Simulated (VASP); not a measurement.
Wanted: the native input for a VASP 6.6.1 run.

| Property | Result |
| --- | --- |
| Task | single point |
| Functional | PBE |
| Potentials or basis | VASP PAW PBE potentials, release 64 (Ag, C, Ni) |
| Cutoff | 520 eV |
| k mesh | 10 × 10 × 10 |
| Occupations | gaussian, width 0.1 eV |
| Spin | collinear spin, ferromagnetic start |
| Starting moments | [0.0, 0.0, 2.5, 2.5, 2.5] μB |
| Dipole correction | no |
| Further INCAR settings | ALGO = Normal; EDIFF = 1e-06; NBANDS = 34 |

The structure of Ni3AgC lies in POSCAR:

```
Ni3AgC
1.0
    3.8356006073      0.0000000000      0.0000000000
    0.0000000000      3.8356006073      0.0000000000
    0.0000000000      0.0000000000      3.8356006073
Ag C Ni
1 1 3
Direct
    0.0000000000      0.0000000000      0.0000000000
    0.5000000000      0.5000000000      0.5000000000
    0.5000000000      0.5000000000      0.0000000000
    0.5000000000      0.0000000000      0.5000000000
    0.0000000000      0.5000000000      0.5000000000
```

The input as run:

INCAR

```
SYSTEM = Ni3AgC
PREC = Accurate
ENCUT = 520
EDIFF = 1E-6
ISMEAR = 0
SIGMA = 0.1
LREAL = .FALSE.
LASPH = .TRUE.
NELM = 150
ALGO = Normal
ISIF = 2
LWAVE = .FALSE.
LCHARG = .FALSE.
ISPIN = 2
MAGMOM = 0 0 2.5 2.5 2.5
LORBIT = 11
LMAXMIX = 4
GGA = PE
NBANDS = 34
```

KPOINTS

```
Automatic mesh
0
G
  10 10 10
  0 0 0
```

Potentials or basis: VASP PAW PBE potentials, release 64 (Ag, C, Ni).

Command:

```bash
$ cat potpaw_PBE.64/Ag/POTCAR potpaw_PBE.64/C/POTCAR potpaw_PBE.64/Ni/POTCAR > POTCAR
$ mpirun -np 1 vasp_std > vasp.out
```

It gave:

```yaml
Pressure: 0.2 GPa
Net_moment: 0.64 μB per cell
Site_moments: Ag -0.00; C +0.03; Ni +0.20 μB
Valence_electrons_inside_the_program's_atomic_spheres: Ag 9.97; C 2.38; Ni 9.39
```

Wall time 3.7 min on 1 thread of Intel(R) Xeon(R) Processor (Emerald Rapids) (shared host), peak memory 0.31 GiB.
